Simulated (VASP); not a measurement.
# ZrN: relaxation of cell and atoms with b88 exchange, pbe correlation

ZrN:

```
CELL_PARAMETERS angstrom
0.00000 2.30000 2.30000
2.30000 0.00000 2.30000
2.30000 2.30000 0.00000
ATOMIC_POSITIONS crystal
Zr 0.50000 0.50000 0.50000
N 0.00000 0.00000 0.00000
```

```json
{"Program": "VASP 6.6.1", "Task": "relaxation of cell and atoms", "Functional": "b88 exchange, pbe correlation", "Potentials or basis": "VASP PAW PBE potentials, release 64 (Zr_sv, N)", "Cutoff": "600 eV", "k mesh": "10 × 10 × 10", "Occupations": "fermi-dirac, width 0.05 eV", "Spin": "no spin polarisation", "Dipole correction": "no", "Further INCAR settings": "ALGO = Normal; EDIFF = 1e-07; IBRION = 2; EDIFFG = -0.01; NSW = 60; ISIF = 3"}
```

```
Relaxed volume                        : 12.12 Å³/atom
Relaxed cell                          : a = 3.248 Å, b = 3.248 Å, c = 3.248 Å, α = 60.00°, β = 60.00°, γ = 60.00°
Space group after relaxing (to 0.1 Å) : Fm-3m (No. 225)
Energy gained by relaxing             : 0.2 meV/atom
Ionic steps                           : 3
Pressure after relaxing               : 0.0 GPa
Band gap on the k mesh                : zero (an odd number of electrons rules out a gap without spin polarisation)
```

Step by step:
```
step  energy change (eV)  largest force (eV/Å)  pressure (GPa)  volume (Å³)
   1              0.0000                0.0000           -1.01        24.33
   2              0.0006                0.0000            1.79        24.06
   3             -0.0003                0.0000            0.01        24.23
```

Final structure:
```
Zr N
1.0
     0.00000    2.29686    2.29686
     2.29686    0.00000    2.29686
     2.29686    2.29686    0.00000
Zr N
1 1
Direct
  0.50000 0.50000 0.50000
  0.00000 0.00000 0.00000
```

Levels at points of the mesh, in eV from the Fermi level:
| k point | band 7 | band 8 | band 9 | band 10 | band 11 | band 12 |
| --- | --- | --- | --- | --- | --- | --- |
| (0.00, 0.00, 0.00) | -2.70 | -2.70 | -0.43 | -0.43 | -0.43 | 1.53 |
| (0.50, 0.00, 0.00) | -5.70 | -5.70 | 2.95 | 3.01 | 3.01 | 4.73 |
| (0.50, 0.50, 0.00) | -3.48 | -3.20 | -3.20 | 3.30 | 4.44 | 4.44 |

Wall time 87 s on 1 thread of Intel Xeon 8259CL, on a shared host, peak memory 0.18 GiB.

Caveat: the PAW data sets were made with another functional, which shifts forces and pressure a little.
